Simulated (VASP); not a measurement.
Input of a VASP 6.6.1 run:

INCAR

```
ALGO     = Normal         # electronic algorithm
EDIFF    = 1E-6           # SCF threshold, eV
ENCUT    = 600            # plane-wave cutoff, eV
GGA      = PE             # functional
GGA_COMPAT= F            
ISIF     = 2              # what is computed and relaxed
ISMEAR   = 0              # smearing method
LASPH    = T              # aspherical terms in the spheres
LCHARG   = T              # write CHGCAR
LELF     = T              # ELF
LREAL    = F              # projectors in reciprocal space
LVHAR    = T            
LWAVE    = F              # write WAVECAR
NBANDS   = 30             # bands
NELM     = 120            # most SCF steps
PREC     = Accurate       # precision mode
SIGMA    = 0.2            # smearing width, eV
```

File KPOINTS:

```
k-points
0
Gamma
  5 5 5
```

Contents of POSCAR:

```
In3O
1.0
   -2.8086893991      2.8086893991      2.8086893991
    2.8086893991     -2.8086893991      2.8086893991
    2.8086893991      2.8086893991     -2.8086893991
In O
3 1
Direct
    0.0000000000      0.5000000000      0.5000000000
    0.5000000000      0.0000000000      0.5000000000
    0.5000000000      0.5000000000      0.0000000000
    0.0000000000      0.0000000000      0.0000000000
```

Potentials or basis: VASP PAW PBE potentials, release 64 (In_d, O).

Command:

```sh
$ cat potpaw_PBE.64/In_d/POTCAR potpaw_PBE.64/O/POTCAR > POTCAR
$ mpirun -np 1 vasp_std > vasp.out
```

(1) Predict the band gap on the k mesh.

(2) What does it give for the pressure?

Answers

(1) zero (an odd number of electrons rules out a gap without spin polarisation).

(2) -0.2 GPa.

Caveat: spin-orbit coupling is left out, which moves the levels of the heavy elements.

Timing: the PBE single point behind this (4 atoms in its input) took 50 s of wall time on one MPI rank of Intel Xeon (Emerald Rapids). The host was shared with other jobs, which can slow a run.
